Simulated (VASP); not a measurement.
Mg9O8 (a cell with a defect): single point with PBE+D3(BJ)

The system is Mg9O8 (a cell with a defect).

```xyz
17
Lattice="0.0000 3.8760 3.8760 3.8760 0.0000 3.8760 3.8760 3.8760 0.0000" Properties=species:S:1:pos:R:3 pbc="T T T"
Mg   -0.0056    0.1469   -0.0384
Mg    1.8329    1.9682   -0.0291
Mg    1.9344    0.0077    1.9374
Mg    4.2010    1.5519    1.6314
Mg   -0.0012    1.9482    2.1009
Mg    1.8944    3.9320    1.8686
Mg    1.8629    1.9018    3.9575
Mg    3.9463    4.0017    3.9744
Mg    3.2625    2.6617    2.7740
O     1.8577    1.9663    1.9213
O     3.8784    4.0236    1.8830
O     3.8235    2.0401    4.2544
O     5.8137    3.8944    3.8602
O     2.0069    3.8540    3.8284
O     3.8102    5.9249    3.8729
O     3.8549    3.7350    5.8206
O     5.9259    5.8394    5.8040
```

```
Program                : VASP 6.6.1
Task                   : single point
Functional             : PBE
Dispersion             : D3(BJ)
Potentials or basis    : VASP PAW PBE potentials, release 64 (Mg, O)
Cutoff                 : 520 eV
k mesh                 : 2 × 2 × 2
Occupations            : gaussian, width 0.02 eV
Spin                   : no spin polarisation
Dipole correction      : no
Further INCAR settings : ALGO = Normal; EDIFF = 1e-06; NBANDS = 47
```

* Pressure: 131.2 GPa
* Largest force: 0.815 eV/Å
* Band gap on the k mesh: zero (bands 33 and 34 overlap by 0.30 eV)
* Dispersion energy per atom: -0.430 eV

Forces in eV/Å, atoms in the order of the input:
```
Mg   0.019 -0.049  0.043
Mg  -0.065  0.016 -0.072
Mg   0.043 -0.057 -0.005
Mg   0.318  0.502  0.457
Mg   0.035  0.067 -0.013
Mg  -0.016  0.046 -0.153
Mg  -0.044 -0.101  0.057
Mg   0.132 -0.109 -0.100
Mg  -0.805 -0.091 -0.083
O   -0.167 -0.076 -0.050
O    0.094  0.031  0.023
O    0.014 -0.082 -0.037
O    0.172 -0.038 -0.036
O    0.053 -0.093 -0.087
O   -0.093 -0.011  0.009
O   -0.002  0.084  0.002
O    0.315 -0.038  0.047
```

Stress tensor (GPa, compression positive):
```
119.85  -3.10  -5.77
 -3.10 128.67   7.69
 -5.77   7.69 144.96
```

Levels at points of the mesh, in eV from the Fermi level:
```csv
k point,band 30,band 31,band 32,band 33,band 34,band 35,band 36,band 37
"(0.00, 0.00, 0.00)",-8.14,-7.96,-7.58,-1.65,-0.25,0.39,0.53,0.84
"(0.50, 0.00, 0.00)",-8.88,-8.37,-8.11,-0.06,0.84,1.59,1.77,1.86
"(0.00, 0.50, 0.00)",-8.85,-8.01,-7.69,-0.58,0.71,0.90,1.77,2.08
"(0.00, 0.00, 0.50)",-8.61,-8.27,-7.79,-0.46,0.48,1.22,1.83,1.94
"(0.50, 0.50, 0.50)",-8.61,-8.27,-7.79,-0.43,0.46,1.30,1.84,1.94
"(0.50, 0.50, 0.00)",-8.77,-8.37,-8.25,0.05,1.23,2.04,2.16,2.67
"(0.00, 0.50, 0.50)",-8.94,-8.48,-7.93,-0.07,1.27,1.91,1.99,2.85
"(0.50, 0.00, 0.50)",-8.93,-8.48,-7.93,-0.05,1.30,1.90,2.15,2.68
```

Run time: 65 s on 1 thread of Intel Xeon 8481C, with other jobs on the host, peak memory 0.27 GiB.

Caveat: the k points lie up to 0.70 Å⁻¹ apart.
